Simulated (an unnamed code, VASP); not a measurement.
**Sb in VASP and in the unnamed code**

```xyz
2
Lattice="3.3320 0.0000 0.0000 -1.6660 2.8856 0.0000 0.0000 0.0000 5.4334" Properties=species:S:1:pos:R:3 pbc="T T T"
Sb    1.6660    0.9619    4.0751
Sb    0.0000    1.9237    1.3584
```

Alike in both runs: task single point; functional HSE06; k mesh 6 × 6 × 4; occupations fermi-dirac, width 0.05 eV; no spin polarisation.

|  | VASP | unnamed code |
| --- | --- | --- |
| version | VASP 6.6.1 | unnamed code |
| potentials or method | VASP PAW PBE potentials, release 64 (Sb) | unnamed-code PAW |
| plane-wave cutoff (eV) | 520 | 420 |
| valence electrons in the cell | 10 | 30 |

|  | VASP | unnamed code | unnamed code less VASP |
| --- | --- | --- | --- |
| gap on the k mesh at the Fermi level (eV) | none | none | - |
| pressure (GPa) | -0.1 | 1.0 | +1.15 |
| traceless stress, the component that is largest in VASP (GPa) | 4.42 | 4.47 | +0.045 |

A gap of «none» marks a metal or a gap that the smearing closes. VASP's potentials hold 10 valence electrons a cell and the unnamed code's 30, so a difference there can come from the potentials and not from the codes.

The k mesh is coarse, so the values compare programs but aren't converged. Neither program's run includes spin-orbit coupling.

Cost of the runs:

|  | VASP | unnamed code |
| --- | --- | --- |
| wall time | not given | 27 s |
| run on | 1 core | 2 threads |
| processor | Intel Xeon Platinum 8488C (Sapphire Rapids) | AMD EPYC 7R13 (Zen 3) |
| GPUs | none | 1 NVIDIA H100 GPU |
| launch command | `mpirun -np 1 vasp_std > vasp.out` | not recorded |

Each time is that of a single run on a host shared with other jobs, which can slow it. A run may also have computed things that aren't shown. The unnamed code was a development build.
